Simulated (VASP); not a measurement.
Li3H2: single point with PBE

The system is Li3H2.

```
Li H
1.0
     5.56191    0.00000    0.00000
     0.00000    5.56191    0.00000
     0.00000    0.00000    3.25427
Li H
6 4
Cartesian
  0.0000 0.0000 0.0000
  2.7810 2.7810 0.0000
  4.6393 1.8584 1.6271
  3.7035 4.6393 1.6271
  1.8584 0.9226 1.6271
  0.9226 3.7035 1.6271
  3.7752 0.9942 0.0000
  4.5677 3.7752 0.0000
  0.9942 1.7867 0.0000
  1.7867 4.5677 0.0000
```

The cell was generated, and may not be a known phase.

```yaml
Program: VASP 6.6.1
Task: single point
Functional: PBE
Potentials_or_basis: VASP PAW PBE potentials, release 64 (Li_sv, H)
Cutoff: 750 eV
k_mesh: 3 × 3 × 6
Occupations: gaussian, width 0.2 eV
Spin: no spin polarisation
Dipole_correction: no
Further_INCAR_settings: ALGO = Normal; EDIFF = 1e-06; NBANDS = 22
```

* Pressure: 0.1 GPa
* Largest force: 0.007 eV/Å
* Band gap on the k mesh: zero (bands 11 and 12 overlap by 1.59 eV)

Forces on the atoms (eV/Å):
```
Li   0.000  0.000  0.000
Li   0.000  0.000  0.000
Li   0.003  0.003  0.000
Li  -0.003  0.003  0.000
Li   0.003 -0.003  0.000
Li  -0.003 -0.003  0.000
H    0.005  0.005  0.000
H   -0.005  0.005  0.000
H    0.005 -0.005  0.000
H   -0.005 -0.005  0.000
```

Stress tensor (GPa, compression positive):
```
 0.22  0.00  0.00
 0.00  0.22  0.00
 0.00  0.00 -0.28
```

Levels at points of the mesh, in eV from the Fermi level:
| k point | band 8 | band 9 | band 10 | band 11 | band 12 | band 13 | band 14 | band 15 |
| --- | --- | --- | --- | --- | --- | --- | --- | --- |
| (0.00, 0.00, 0.00) | -4.63 | -4.63 | -4.08 | -0.83 | 2.22 | 2.22 | 2.41 | 3.57 |
| (0.00, 0.00, 0.50) | -3.60 | -3.60 | -2.24 | -1.57 | 0.08 | 1.42 | 2.43 | 2.43 |

Wall time 55 s on 1 thread of Intel Xeon 8481C (shared host), peak memory 0.26 GiB.

Caveat: the k points lie up to 0.38 Å⁻¹ apart, too coarse for converged energies and pressures of a metal.
